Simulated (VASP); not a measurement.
The system is BaTiO3.

```xyz
5
Lattice="4.0073 0.0000 0.0000 0.0000 4.0073 0.0000 0.0000 0.0000 4.0073" Properties=species:S:1:pos:R:3 pbc="T T T"
Ba    2.0036    2.0036    2.0036
Ti    0.0000    0.0000    0.0000
O     2.0036    0.0000    0.0000
O     0.0000    2.0036    0.0000
O     0.0000    0.0000    2.0036
```

| Property | Result |
| --- | --- |
| Program | VASP 6.6.1 |
| Task | relaxation of cell and atoms |
| Functional | PBE |
| Potentials or basis | VASP PAW PBE potentials, release 64 (Ba_sv, Ti_sv, O) |
| Cutoff | 600 eV |
| k mesh | 8 × 8 × 8 |
| Occupations | gaussian, width 0.02 eV |
| Spin | no spin polarisation |

At the start: pressure 3.1 GPa; volume 12.87 Å³/atom.

Problem. How do energy, volume and symmetry change on relaxing?

Solution. Over 3 steps the energy falls by 2.3 meV/atom and the volume is 13.11 Å³/atom (+1.9 %); space group Pm-3m (No. 221, to 0.1 Å) before and after.

Step by step:
```csv
step,energy change (eV),largest force (eV/Å),pressure (GPa),volume (Å³)
1,0.0000,0.0000,3.09,64.35
2,-0.0016,0.0000,-2.68,66.69
3,-0.0113,0.0000,0.00,65.55
```

Final structure:
```cif
data_structure
_symmetry_space_group_name_H-M 'P 1'
_symmetry_Int_Tables_number 1
_cell_length_a 4.0319
_cell_length_b 4.0319
_cell_length_c 4.0319
_cell_angle_alpha 90.000
_cell_angle_beta 90.000
_cell_angle_gamma 90.000
_cell_volume 65.55
loop_
_atom_site_label
_atom_site_type_symbol
_atom_site_fract_x
_atom_site_fract_y
_atom_site_fract_z
_atom_site_occupancy
Ba1 Ba 0.50000 0.50000 0.50000 1
Ti1 Ti 0.00000 0.00000 0.00000 1
O1 O 0.50000 0.00000 0.00000 1
O2 O 0.00000 0.50000 0.00000 1
O3 O 0.00000 0.00000 0.50000 1
```

Cost: the PBE cell relaxation behind this (5 atoms in its input) took 2.5 min (wall time) on one MPI rank of Intel Xeon (Emerald Rapids). Launch command: `mpirun -np 1 vasp_std > vasp.out`. The host was shared with other jobs, which can slow a run.
